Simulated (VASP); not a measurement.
Crystal: Ce2CoH.

```xyz
8
Lattice="1.9404 3.3609 0.0000 -1.9404 3.3609 0.0000 0.0000 0.0000 11.9687" Properties=species:S:1:pos:R:3 pbc="T T T"
Co    0.0000    0.0000    0.0000
Co    0.0000    0.0000    5.9844
Ce    0.0000    2.2406    1.2890
Ce    0.0000    4.4812    7.2734
Ce    0.0000    2.2406    4.6953
Ce    0.0000    4.4812   10.6797
H     0.0000    2.2406    2.9922
H     0.0000    4.4812    8.9765
```

| Property | Result |
| --- | --- |
| Program | VASP 6.6.1 |
| Task | relaxation of cell and atoms |
| Functional | PBE |
| Potentials or basis | VASP PAW PBE potentials, release 64 (Co, Ce, H) |
| Cutoff | 600 eV |
| k mesh | 5 × 5 × 2 |
| Occupations | fermi-dirac, width 0.0127 eV |
| Spin | collinear spin, ferrimagnetic start |
| Starting moments | [-0.17, -0.17, 0.51, 0.51, 0.51, 0.51, 0.0, 0.0] μB |

At the start: pressure 17.5 GPa; volume 19.51 Å³/atom.

Question: How do energy, volume and symmetry change on relaxing?

Answer: Over 12 steps the energy falls by 485.6 meV/atom and the volume is 24.64 Å³/atom (+26.3 %); space group P6_3/mmc (No. 194, to 0.05 Å); moment 1.13 μB per cell.

The path:
| step | energy change (eV) | largest force (eV/Å) | pressure (GPa) | volume (Å³) |
| --- | --- | --- | --- | --- |
| 1 | 0.0000 | 2.5013 | 17.47 | 156.11 |
| 2 | -3.8166 | 0.3359 | -1.06 | 207.11 |
| 3 | -3.8529 | 0.3103 | -1.02 | 201.42 |
| 4 | -3.8527 | 0.3106 | -0.82 | 200.47 |
| 5 | -3.8798 | 0.0335 | 0.18 | 196.69 |
| 6 | -3.8802 | 0.0192 | 0.31 | 196.21 |
| 7 | -3.8844 | 0.0150 | 0.05 | 197.12 |
| 8 | -3.8847 | 0.0160 | -0.03 | 197.41 |
| 9 | -3.8847 | 0.0156 | -0.04 | 197.43 |
| 10 | -3.8848 | 0.0169 | -0.02 | 197.30 |
| 11 | -3.8848 | 0.0181 | 0.01 | 197.11 |
| 12 | -3.8849 | 0.0068 | -0.01 | 197.12 |

Final structure:
```yaml
crystal:
  lattice:
    - [1.97516, 3.42108, 0.00001]
    - [-1.97516, 3.42107, 0.00001]
    - [0.00002, 0.00004, 14.58594]
  atoms:
    - { symbol: Co, position: [0.00000, 0.00000, 0.00010] }
    - { symbol: Co, position: [0.00000, 0.00000, 0.49992] }
    - { symbol: Ce, position: [0.33333, 0.33334, 0.09749] }
    - { symbol: Ce, position: [0.66666, 0.66667, 0.59801] }
    - { symbol: Ce, position: [0.33333, 0.33334, 0.40233] }
    - { symbol: Ce, position: [0.66667, 0.66667, 0.90213] }
    - { symbol: H, position: [0.33333, 0.33334, 0.25042] }
    - { symbol: H, position: [0.66666, 0.66667, 0.74958] }
```

Caveat: the k points lie up to 0.37 Å⁻¹ apart in the final cell; the magnetic or orbital state may not be the lowest; the electronic state changed during the relaxation; the volume moved by over 15 % at a fixed basis, so the end points are rough; without U or exact exchange the f levels are misplaced, which can close gaps and shift moments and volumes.

The PBE cell relaxation behind this (8 atoms in its input) took 51 min (wall time) on 4 MPI ranks of Intel Xeon 6975P-C (Granite Rapids). The command was `mpirun -np 4 vasp_std > vasp.out`. The host was shared, so the time is rough.
